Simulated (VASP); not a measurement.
Input of a VASP 6.6.1 run:

INCAR

```
SYSTEM = Zr2Cl
ALGO = Normal
EDIFF = 1E-6
ENCUT = 500
GGA = PE
GGA_COMPAT = .FALSE.
ISIF = 2
ISMEAR = 0
LASPH = .TRUE.
LCHARG = .TRUE.
LELF = .TRUE.
LREAL = .FALSE.
LVHAR = .TRUE.
LWAVE = .FALSE.
NBANDS = 22
NELM = 120
PREC = Accurate
SIGMA = 0.1
```

Contents of KPOINTS:

```
k-points
0
G
  6 6 6
  0 0 0
```

POSCAR

```
Zr2Cl
1.0
    5.1017738283      0.0000000000      0.0000000000
   -2.5508869142      4.4182657397      0.0000000000
    0.0000000000      0.0000000000      3.0053935718
Zr Cl
2 1
Direct
    0.3333333333      0.6666666667      0.5000000000
    0.6666666667      0.3333333333      0.5000000000
    0.0000000000      0.0000000000      0.0000000000
```

Potentials or basis: VASP PAW PBE potentials, release 64 (Zr_sv, Cl).

Launch:

```console
$ cat potpaw_PBE.64/Zr_sv/POTCAR potpaw_PBE.64/Cl/POTCAR > POTCAR
$ mpirun -np 1 vasp_std > vasp.out
```

Q: What does it give for the pressure?

A: 0.1 GPa.

Q: Predict the band gap on the k mesh.

A: Zero (an odd number of electrons rules out a gap without spin polarisation).

Stress tensor (GPa, compression positive):
```
 0.24  0.00  0.00
 0.00  0.24  0.00
 0.00  0.00 -0.04
```

Cost: the PBE single point behind this (3 atoms in its input) took 42 s on one MPI rank of Intel Xeon 8481C. The host was shared with other jobs, which can slow a run.
